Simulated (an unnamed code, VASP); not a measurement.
## Li4Nb3FeO12: VASP beside the unnamed code

INCAR

```
SYSTEM = Li4Nb3FeO12
PREC = Accurate ; ENCUT = 520
EDIFF = 1E-6 ; ISMEAR = 0
SIGMA = 0.05 ; LREAL = Auto
LASPH = .True. ; NELM = 150
ALGO = Normal ; ISIF = 2
LWAVE = .False. ; LCHARG = .True.
ISPIN = 2 ; MAGMOM = 0 0 0 0 2.98 0 0.01 0.01 -0.06 -0.02 -0.01 -0.06 -0.09 0 -0.03 -0.01 -0.01 -0.04 -0.02 -0.04
LORBIT = 11 ; LMAXMIX = 4
LDAU = .True. ; LDAUTYPE = 2
LDAUL = -1 2 -1 -1 ; LDAUU = 0 6 0 0
LDAUJ = 0 0 0 0 ; LDAUPRINT = 1
GGA = PS ; LVHAR = .True.
NBANDS = 86 ; KPAR = 4
```

Contents of KPOINTS:

```
Automatic mesh
0
Gamma
  2 4 4
  0 0 0
```

POSCAR

```
Li4Nb3FeO12
1.0
    5.1516015000      2.9742785000      9.2460000000
   -2.5758008000      1.4871393000      4.6230000000
    0.0000000000     -2.9742785000      4.6230000000
Li Fe Nb O
4 1 3 12
Direct
    0.1345288461      0.2887421678      0.2946669758
    0.6526673053      0.2697027240      0.2753589414
    0.3854382909      0.7856548798      0.7816133924
    0.8929599017      0.7781423793      0.7810967820
    0.9972103303      0.9976926322      0.9961939019
    0.5008326418      0.9958190093      0.9986100141
    0.2425697887      0.5037020758      0.5061052518
    0.7567926026      0.4954244722      0.4931481108
    0.0539745833      0.3362289600      0.7358956739
    0.5644080411      0.3471632838      0.7155994850
    0.3587598099      0.1235174796      0.3487372769
    0.8688964847      0.1140260608      0.3329832896
    0.1628957520      0.7375226160      0.1221508599
    0.6790272395      0.7197976437      0.1135374178
    0.1071754069      0.8541460929      0.6342251239
    0.6126590053      0.8503347816      0.6127839093
    0.4224607075      0.6190124443      0.2193534704
    0.9282267635      0.6308070978      0.2205128294
    0.3059205144      0.2252757534      0.8536038340
    0.8162359845      0.2145674459      0.8511034596
```

Input for the unnamed code:

```yaml
crystal:
  lattice:
    - [5.1516015, 2.9742785, 9.246]
    - [-2.5758008, 1.4871393, 4.623]
    - [0.0, -2.9742785, 4.623]
  atoms:
    - { symbol: Li, position: [0.1345288461, 0.2887421678, 0.2946669758] }
    - { symbol: Li, position: [0.6526673053, 0.269702724, 0.2753589414] }
    - { symbol: Li, position: [0.3854382909, 0.7856548798, 0.7816133924] }
    - { symbol: Li, position: [0.8929599017, 0.7781423793, 0.781096782] }
    - { symbol: Fe, position: [0.9972103303, 0.9976926322, 0.9961939019], spin: 1.5 }
    - { symbol: Nb, position: [0.5008326418, 0.9958190093, 0.9986100141] }
    - { symbol: Nb, position: [0.2425697887, 0.5037020758, 0.5061052518] }
    - { symbol: Nb, position: [0.7567926026, 0.4954244722, 0.4931481108] }
    - { symbol: O, position: [0.0539745833, 0.33622896, 0.7358956739] }
    - { symbol: O, position: [0.5644080411, 0.3471632838, 0.715599485] }
    - { symbol: O, position: [0.3587598099, 0.1235174796, 0.3487372769] }
    - { symbol: O, position: [0.8688964847, 0.1140260608, 0.3329832896] }
    - { symbol: O, position: [0.162895752, 0.737522616, 0.1221508599] }
    - { symbol: O, position: [0.6790272395, 0.7197976437, 0.1135374178] }
    - { symbol: O, position: [0.1071754069, 0.8541460929, 0.6342251239] }
    - { symbol: O, position: [0.6126590053, 0.8503347816, 0.6127839093] }
    - { symbol: O, position: [0.4224607075, 0.6190124443, 0.2193534704] }
    - { symbol: O, position: [0.9282267635, 0.6308070978, 0.2205128294] }
    - { symbol: O, position: [0.3059205144, 0.2252757534, 0.853603834] }
    - { symbol: O, position: [0.8162359845, 0.2145674459, 0.8511034596] }
basis:
  ecutwfc: 420
  ecutrho_ratio: 4
kpoints:
  mp_grid: { grid: [2, 4, 4] }
hamiltonian:
  xc: pbesol
  hubbard: { sites: [{ site: 4, l: d, u_eff: 6.0 }] }
scf:
  occupations: { method: gaussian, width: 0.05 }
  lower_state_search: "off"
  max_iter: 150
output:
  forces: true
  stress: true
  eigenvalues: true
  populations: true
  hubbard: { sites: [{ site: 4, l: d }] }
magnetization:
  spin_polarized: true
  initial_magnetization: 1.5
  spin_locking: { lock_magnetization: soft, n_iters: 12 }
```

Alike in both runs: task single point; functional PBEsol; k mesh 2 × 4 × 4; occupations gaussian, width 0.05 eV; collinear spin; Hubbard terms Fe d U = 6.0 eV.

|  | VASP | unnamed code |
| --- | --- | --- |
| version | VASP 6.6.1 | unnamed code |
| potentials or method | VASP PAW PBE potentials, release 64 (Li_sv, Fe, Nb_sv, O) | scalar-relativistic, plane waves, PAW |
| plane-wave cutoff (eV) | 520 | 420 |
| valence electrons in the cell | 131 | 139 |

VASP gave:

* gap on the k mesh at the Fermi level (eV): 0.49
* least direct gap on the mesh (eV): 0.53
* rms of the force components (eV/Å): 0.169
* net moment per atom (μB): 0.15
* size of the moment on the site where the two differ most (μB): 3.43

Q: Estimate the unnamed code's values.

A: gap on the k mesh at the Fermi level (eV): 0.67; least direct gap on the mesh (eV): 0.71; rms of the force components (eV/Å): 0.194; net moment per atom (μB): 0.15; size of the moment on the site where the two differ most (μB): 2.98.

VASP's potentials were made for PBE, not for PBEsol. Site moments also hang on the region over which each program counts them. The programs project onto different local orbitals, so the same U acts differently, and such runs can settle in different states. Atom by atom the forces differ by 0.039 eV/Å (rms over components). VASP's potentials hold 131 valence electrons a cell and the unnamed code's 139, so a difference there can come from the potentials and not from the codes. The unnamed code's warnings: stress scf threshold loose.

Noted on VASP's run: the cutoff is under 1.25 times that of the potentials, so the pressure is a little rough.

Time and hardware:

- unnamed code: 32 s of wall time on 8 threads of an Intel Xeon at 2.7 GHz, started by `dft run input.yaml --threads 8 --pin off --max-ram 16384MiB --backend cpu --events-out ev --progress --plain --runs-dir out`.

Each run was timed once on a host shared with other jobs, which can slow it. A time includes anything else that the run computed. The unnamed code was a development build. These times show the scale of the cost.
